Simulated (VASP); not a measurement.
# CsPbBr3 (Pm-3m) in VASP: notebook

CsPbBr3 is run at these levels: PBEsol; tasks: single point, relaxation of cell and atoms.

Program: VASP 6.6.1. These are calculated values, not measurements. Logs are shortened: lines on timing, memory, paths and dates and some standing lists are left out, and cuts for length are marked.

## Step 1: The cell of the first run

The structure is cubic, space group Pm-3m (No. 221). Conventional cell: a = 5.870 Å, b = 5.870 Å, c = 5.870 Å, α = 90.00°, β = 90.00°, γ = 90.00°. Within 5.4 Å of Cs (site symmetry m-3m) lie 12 Br at 4.15 Å and 8 Pb at 5.08 Å. Pb (site symmetry m-3m) has 6 Br at 2.94 Å within 3.9 Å. Within 3.9 Å of Br (site symmetry 4/mmm) lie 2 Pb at 2.94 Å.

## Step 2: Single point, PBEsol

INCAR reads:

```
SYSTEM = CsPbBr3
PREC = Accurate
ENCUT = 500
EDIFF = 1E-6
ISMEAR = 0
SIGMA = 0.02
LREAL = .FALSE.
LASPH = .TRUE.
NELM = 120
ALGO = Normal
ISIF = 2
LWAVE = .FALSE.
LCHARG = .TRUE.
GGA = PS
LELF = .TRUE.
LVHAR = .TRUE.
NBANDS = 30
GGA_COMPAT = .FALSE.
```

KPOINTS reads:

```
Automatic mesh
0
G
  6 6 6
  0 0 0
```

POSCAR reads:

```
CsPbBr3
1.0
    5.8700319550      0.0000000000      0.0000000000
    0.0000000000      5.8700319550      0.0000000000
    0.0000000000      0.0000000000      5.8700319550
Cs Pb Br
1 1 3
Direct
    0.5000000000      0.5000000000      0.5000000000
    0.0000000000      0.0000000000      0.0000000000
    0.0000000000      0.0000000000      0.5000000000
    0.0000000000      0.5000000000      0.0000000000
    0.5000000000      0.0000000000      0.0000000000
```

Potentials or basis: VASP PAW PBE potentials, release 64 (Cs_sv, Pb_d, Br).

Run with:

```sh
cat potpaw_PBE.64/Cs_sv/POTCAR potpaw_PBE.64/Pb_d/POTCAR potpaw_PBE.64/Br/POTCAR > POTCAR
mpirun -np 1 vasp_std > vasp.out
```

OUTCAR:

```text
SYSTEM = CsPbBr3
   PREC = Accurate
   ENCUT = 500
   EDIFF = 1E-6
   ISMEAR = 0
   LREAL = .FALSE.
   LASPH = .TRUE.
   NELM = 120
   ISIF = 2
   GGA = PS

 ion  position               nearest neighbor table
   1  0.500  0.500  0.500-
   2  0.000  0.000  0.000-   3 2.94   4 2.94   5 2.94   3 2.94   4 2.94   5 2.94
   3  0.000  0.000  0.500-   2 2.94   2 2.94
   4  0.000  0.500  0.000-   2 2.94   2 2.94
   5  0.500  0.000  0.000-   2 2.94   2 2.94

  LATTYP: Found a simple cubic cell.
 ALAT       =     5.8700319550

  Lattice vectors:

 A1 = (   5.8700319550,   0.0000000000,   0.0000000000)
 A2 = (   0.0000000000,   5.8700319550,   0.0000000000)
 A3 = (   0.0000000000,   0.0000000000,   5.8700319550)

Analysis of symmetry for initial positions (statically):
=====================================================================
 Subroutine PRICEL returns:
 Original cell was already a primitive cell.

 Routine SETGRP: Setting up the symmetry group for a
 simple cubic supercell.

 Subroutine GETGRP returns: Found 48 space group operations
 (whereof 48 operations were pure point group operations)
 out of a pool of 48 trial point group operations.

The static configuration has the point symmetry O_h .

Analysis of symmetry for dynamics (positions and initial velocities):
=====================================================================
 Subroutine PRICEL returns:
 Original cell was already a primitive cell.

 Routine SETGRP: Setting up the symmetry group for a
 simple cubic supercell.

 Subroutine GETGRP returns: Found 48 space group operations
 (whereof 48 operations were pure point group operations)
 out of a pool of 48 trial point group operations.

The dynamic configuration has the point symmetry O_h .

 Subroutine INISYM returns: Found 48 space group operations
 (whereof 48 operations are pure point group operations),
 and found     1 'primitive' translations

----------------------------------------------------------------------------------------

                                     Primitive cell

  volume of cell :     202.2653

  direct lattice vectors                    reciprocal lattice vectors
     5.870031955  0.000000000  0.000000000     0.170356824  0.000000000  0.000000000
     0.000000000  5.870031955  0.000000000     0.000000000  0.170356824  0.000000000
     0.000000000  0.000000000  5.870031955     0.000000000  0.000000000  0.170356824

  length of vectors
     5.870031955  5.870031955  5.870031955     0.170356824  0.170356824  0.170356824

  position of ions in fractional coordinates (direct lattice)
     0.500000000  0.500000000  0.500000000
     0.000000000  0.000000000  0.000000000
     0.000000000  0.000000000  0.500000000
     0.000000000  0.500000000  0.000000000
     0.500000000  0.000000000  0.000000000

  ion indices of the primitive-cell ions
   primitive index   ion index
                 1           1
                 2           2
                 3           3
                 4           4
                 5           5

----------------------------------------------------------------------------------------

 KPOINTS: Automatic mesh

Automatic generation of k-mesh.
 Grid dimensions read from file:
 generate k-points for:    6    6    6

 Generating k-lattice:

  Cartesian coordinates                     Fractional coordinates (reciprocal lattice)
     0.028392804  0.000000000  0.000000000     0.166666667  0.000000000  0.000000000
     0.000000000  0.028392804  0.000000000     0.000000000  0.166666667  0.000000000
     0.000000000  0.000000000  0.028392804     0.000000000  0.000000000  0.166666667

  Length of vectors
     0.028392804  0.028392804  0.028392804

  Shift w.r.t. Gamma in fractional coordinates (k-lattice)
     0.000000000  0.000000000  0.000000000

 Subroutine IBZKPT returns following result:
 ===========================================

 Found     20 irreducible k-points:

 Following reciprocal coordinates:
            Coordinates               Weight
  0.000000  0.000000  0.000000      1.000000
  0.166667  0.000000  0.000000      6.000000
  0.333333  0.000000  0.000000      6.000000
  0.500000  0.000000  0.000000      3.000000
  0.166667  0.166667  0.000000     12.000000
  0.333333  0.166667  0.000000     24.000000
[... 12 lines left out ...]
  0.500000  0.500000  0.333333      6.000000
  0.500000  0.500000  0.500000      1.000000
   k-points           NKPTS =     20   k-points in BZ     NKDIM =     20   number of bands    NBANDS=     30
   number of dos      NEDOS =    301   number of ions     NIONS =      5
   total plane-waves  NPLWV = 110592
   dimension x,y,z NGX =    48 NGY =   48 NGZ =   48
   dimension x,y,z NGXF=    96 NGYF=   96 NGZF=   96
   ions per type =               1   1   3
   NGX,Y,Z   is equivalent  to a cutoff of  13.59, 13.59, 13.59 a.u.
   NGXF,Y,Z  is equivalent  to a cutoff of  27.19, 27.19, 27.19 a.u.
 SYSTEM =  CsPbBr3
   PREC   = accura    normal or accurate (medium, high low for compatibility)
   ISTART =      0    job   : 0-new  1-cont  2-samecut
   ICHARG =      2    charge: 1-file 2-atom 10-const
   ISPIN  =      1    spin polarized calculation?
   LNONCOLLINEAR =      F non collinear calculations
   LSORBIT =      F    spin-orbit coupling
   LASPH  =      T    aspherical Exc in radial PAW
   ENCUT  =  500.0 eV  36.75 Ry    6.06 a.u.  10.70 10.70 10.70*2*pi/ulx,y,z
   NELM   =    120;   NELMIN=  2; NELMDL= -5     # of ELM steps
   EDIFF  = 0.1E-05   stopping-criterion for ELM
   LREAL  =      F    real-space projection
[... 7 lines left out ...]
   TEBEG  =    0.0;   TEEND  =   0.0 temperature during run
   PSTRESS=    0.0 pullay stress
   NELECT =      44.0000    total number of electrons
   NUPDOWN=      -1.0000    fix difference up-down
   EMIN   =  10.00;   EMAX   =-10.00  energy-range for DOS
   EFERMI =   0.00;   METHOD = LEGACY
   ISMEAR =     0;   SIGMA  =   0.02  broadening in eV -4-tet -1-fermi 0-gaus
   EFERMI_NEDOS =   21; number of points for ismear=-14 and -15
   IALGO  =     38    algorithm
   IMIX   =      4    mixing-type and parameters
     AMIX     =   0.40;   BMIX     =  1.00
     AMIX_MAG =   1.60;   BMIX_MAG =  1.00
  volume/ion in A,a.u.               =      40.45       272.99
  Fermi-wavevector in a.u.,A,eV,Ry     =   0.984582  1.860590 13.189513  0.969402
  Thomas-Fermi vector in A             =   2.115826
   LORBIT       =      0    0 simple, 1 ext, 2 COOP (PROOUT), +10 PAW based schemes
   GGA     = PS    functional components
   LHFCALC =     F    Hartree Fock is set to
   AEXX    =    0.0000 exact exchange contribution
   IVDW    =     0    specifies the selected vdW correction
   LEPSILON=     F    determine dielectric tensor
   LRPA    =     F    only Hartree local field effects (RPA)
 non-spin polarized calculation
 Gauss-broadening in eV      SIGMA  =   0.02
  energy-cutoff  :      500.00
  volume of cell :      202.27
 maximum number of plane-waves:      5216
 NGX is ok and might be reduce to    48
   NGX = 21   NGY = 21   NGZ = 21

 number of electron      44.0000000 magnetization

 Free energy of the ion-electron system (eV)
  ---------------------------------------------------
  ext. energy  EPLUGINS =         0.00000000
  ---------------------------------------------------
  free energy    TOTEN  =       -16.80730052 eV

  energy without entropy =      -16.80730052  energy(sigma->0) =      -16.80730052

 E-fermi :   1.3238     XC(G=0):  -7.8178

 val. band max:        1.2059219465   @ k =   0.5000   0.5000   0.5000
 cond. band min:       2.6334324047   @ k =   0.5000   0.5000   0.5000
 fundamental gap:      1.4275104583
 Fermi energy:         1.3238461954

 k-point     1 :       0.0000    0.0000    0.0000
  band No.  band energies     occupation
      1     -20.2472      2.00000
      2     -15.6179      2.00000
      3     -15.6179      2.00000
      4     -15.4458      2.00000
      5     -15.4458      2.00000
      6     -15.4458      2.00000
[... 22 lines left out ...]
     29       7.1569      0.00000
     30       7.1569      0.00000

 k-point     2 :       0.1667    0.0000    0.0000
  band No.  band energies     occupation
      1     -20.2469      2.00000
      2     -15.6179      2.00000
      3     -15.6014      2.00000
      4     -15.4461      2.00000
      5     -15.4461      2.00000
      6     -15.4458      2.00000
[... 22 lines left out ...]
     29       6.2780      0.00000
     30       7.1051      0.00000

 k-point     3 :       0.3333    0.0000    0.0000
  band No.  band energies     occupation
      1     -20.2464      2.00000
      2     -15.6178      2.00000
      3     -15.5677      2.00000
      4     -15.4466      2.00000
      5     -15.4466      2.00000
      6     -15.4458      2.00000
[... 22 lines left out ...]
     29       6.3892      0.00000
     30       7.2581      0.00000

 k-point     4 :       0.5000    0.0000    0.0000
  band No.  band energies     occupation
      1     -20.2461      2.00000
      2     -15.6178      2.00000
      3     -15.5505      2.00000
      4     -15.4469      2.00000
      5     -15.4469      2.00000
      6     -15.4458      2.00000
[... 22 lines left out ...]
     29       6.5451      0.00000
     30       7.3607      0.00000

 k-point     5 :       0.1667    0.1667    0.0000
  band No.  band energies     occupation
      1     -20.2467      2.00000
      2     -15.6097      2.00000
      3     -15.5927      2.00000
      4     -15.4464      2.00000
      5     -15.4461      2.00000
      6     -15.4461      2.00000
[... 22 lines left out ...]
     29       6.2541      0.00000
     30       6.7399      0.00000
[... 394 lines left out ...]
     29       6.8437      0.00000
     30       7.3076      0.00000

 k-point    18 :       0.5000    0.3333    0.3333
  band No.  band energies     occupation
      1     -20.2448      2.00000
      2     -15.5385      2.00000
      3     -15.5193      2.00000
      4     -15.4477      2.00000
      5     -15.4477      2.00000
      6     -15.4474      2.00000
[... 22 lines left out ...]
     29       6.6182      0.00000
     30       7.1668      0.00000

 k-point    19 :       0.5000    0.5000    0.3333
  band No.  band energies     occupation
      1     -20.2446      2.00000
      2     -15.5290      2.00000
      3     -15.5092      2.00000
      4     -15.4479      2.00000
      5     -15.4477      2.00000
      6     -15.4477      2.00000
[... 22 lines left out ...]
     29       6.4465      0.00000
     30       7.3312      0.00000

 k-point    20 :       0.5000    0.5000    0.5000
  band No.  band energies     occupation
      1     -20.2443      2.00000
      2     -15.5092      2.00000
      3     -15.5092      2.00000
      4     -15.4479      2.00000
      5     -15.4479      2.00000
      6     -15.4479      2.00000
[... 22 lines left out ...]
     29       6.3275      0.00000
     30       7.5844      0.00000

------------------------ aborting loop because EDIFF is reached ----------------------------------------

  FORCE on cell =-STRESS in cart. coord.  units (eV):
  Direction    XX          YY          ZZ          XY          YZ          ZX
  --------------------------------------------------------------------------------------
  -------------------------------------------------------------------------------------
  Total        0.0235897      0.0235897      0.0235897      0.0000000     -0.0000000      0.0000000
  in kB        0.1868579      0.1868579      0.1868579      0.0000000     -0.0000000      0.0000000
  external PRESSURE =       0.1868579 kB  Pullay stress =       0.0000000 kB

 VOLUME and BASIS-vectors are now :
 -----------------------------------------------------------------------------
  energy-cutoff  :      500.00
  volume of cell :      202.27
      direct lattice vectors                 reciprocal lattice vectors
     5.870031955  0.000000000  0.000000000     0.170356824  0.000000000  0.000000000
     0.000000000  5.870031955  0.000000000     0.000000000  0.170356824  0.000000000
     0.000000000  0.000000000  5.870031955     0.000000000  0.000000000  0.170356824

 POSITION                                       TOTAL-FORCE (eV/Angst)
 -----------------------------------------------------------------------------------
      2.93502      2.93502      2.93502         0.000000      0.000000      0.000000
      0.00000      0.00000      0.00000         0.000000      0.000000      0.000000
      0.00000      0.00000      2.93502         0.000000      0.000000      0.000000
      0.00000      2.93502      0.00000         0.000000      0.000000      0.000000
      2.93502      0.00000      0.00000         0.000000      0.000000      0.000000
 -----------------------------------------------------------------------------------
    total drift:                                0.000000     -0.000000      0.000000

  FREE ENERGIE OF THE ION-ELECTRON SYSTEM (eV)
  ---------------------------------------------------
  free  energy   TOTEN  =       -16.8073005226 eV

  energy  without entropy=      -16.8073005226  energy(sigma->0) =      -16.80730052
```

Wall time 78 s (1 thread of Intel Xeon Platinum 8488C (Sapphire Rapids), shared host); peak memory 0.38 GiB.

What came out:

```
Free energy            : -16.8073 eV
Pressure               : 0.0 GPa
Band gap on the k mesh : 1.43 eV
```

Levels at points of the mesh, in eV from the valence-band top:
```tsv
k point	band 20	band 21	band 22	band 23	band 24	band 25
(0.00, 0.00, 0.00)	-2.05	-2.05	-2.05	2.87	4.01	4.01
(0.50, 0.00, 0.00)	-2.17	-2.17	-1.44	2.50	4.36	4.93
(0.50, 0.50, 0.00)	-2.29	-1.69	-0.71	2.00	2.00	4.80
(0.50, 0.50, 0.50)	-1.68	-1.68	0.00	1.43	1.43	1.43
```

Caveat: the PAW data sets were made with another functional, which shifts forces and pressure a little; spin-orbit coupling is left out, which moves the levels of the heavy elements.

## Step 3: Relaxation of cell and atoms, PBEsol

This run uses another cell than the first one, of 41.90 Å³/atom.

INCAR reads:

```
ALGO = Normal
EDIFF = 1E-7
EDIFFG = -0.01
ENCUT = 500
GGA = PS
GGA_COMPAT = False
IBRION = 2
ISIF = 3
ISMEAR = 0
LASPH = True
LCHARG = False
LREAL = False
LWAVE = False
NELM = 120
NELMIN = 4
NSW = 80
PREC = Accurate
SIGMA = 0.02
```

KPOINTS reads:

```
k-points
0
Gamma
  6 6 6
```

Edit POSCAR of step 2 so:

```diff
@@ -2,5 +2,5 @@
 1.0
-    5.8700319550      0.0000000000      0.0000000000
-    0.0000000000      5.8700319550      0.0000000000
-    0.0000000000      0.0000000000      5.8700319550
+    5.9394140154      0.0000000000      0.0000000000
+    0.0000000000      5.9394140154      0.0000000000
+    0.0000000000      0.0000000000      5.9394140154
 Cs Pb Br
```

Potentials or basis: VASP PAW PBE potentials, release 64 (Cs_sv, Pb_d, Br).

Run with:

```sh
cat potpaw_PBE.64/Cs_sv/POTCAR potpaw_PBE.64/Pb_d/POTCAR potpaw_PBE.64/Br/POTCAR > POTCAR
mpirun -np 1 vasp_std > vasp.out
```

Wall time 2.9 min (1 thread of Intel Xeon Platinum 8488C (Sapphire Rapids), shared host); peak memory 0.4 GiB.

It converged, with:

```
Free energy                           : -16.8083 eV
Relaxed volume                        : 40.49 Å³/atom
Relaxed cell                          : a = 5.872 Å, b = 5.872 Å, c = 5.872 Å, α = 90.00°, β = 90.00°, γ = 90.00°
Space group after relaxing (to 0.1 Å) : Pm-3m (No. 221)
Energy gained by relaxing             : 3.1 meV/atom
Ionic steps                           : 3
Pressure after relaxing               : 0.0 GPa
Band gap on the k mesh                : 1.43 eV
```

Step by step:
```csv
step,energy change (eV),largest force (eV/Å),pressure (GPa),volume (Å³)
1,0.0000,0.0000,-0.68,209.52
2,-0.0145,0.0000,-0.18,204.17
3,-0.0155,0.0000,0.00,202.45
```

Final structure:
```
Cs Pb Br
1.0
     5.87184    0.00000    0.00000
     0.00000    5.87184    0.00000
     0.00000    0.00000    5.87184
Cs Pb Br
1 1 3
Direct
  0.50000 0.50000 0.50000
  0.00000 0.00000 0.00000
  0.00000 0.00000 0.50000
  0.00000 0.50000 0.00000
  0.50000 0.00000 0.00000
```

Levels at points of the mesh, in eV from the valence-band top:
```tsv
k point	band 18	band 19	band 20	band 21	band 22	band 23	band 24	band 25	band 26
(0.00, 0.00, 0.00)	-2.17	-2.17	-2.05	-2.05	-2.05	2.88	4.02	4.02	4.76
(0.50, 0.00, 0.00)	-2.32	-2.30	-2.16	-2.16	-1.44	2.50	4.36	4.94	5.06
(0.50, 0.50, 0.00)	-2.40	-2.40	-2.28	-1.69	-0.71	2.00	2.00	4.80	5.10
(0.50, 0.50, 0.50)	-2.28	-1.67	-1.67	-1.67	0.00	1.43	1.43	1.43	4.39
```

Caveat: the PAW data sets were made with another functional, which shifts forces and pressure a little; spin-orbit coupling is left out, which moves the levels of the heavy elements.
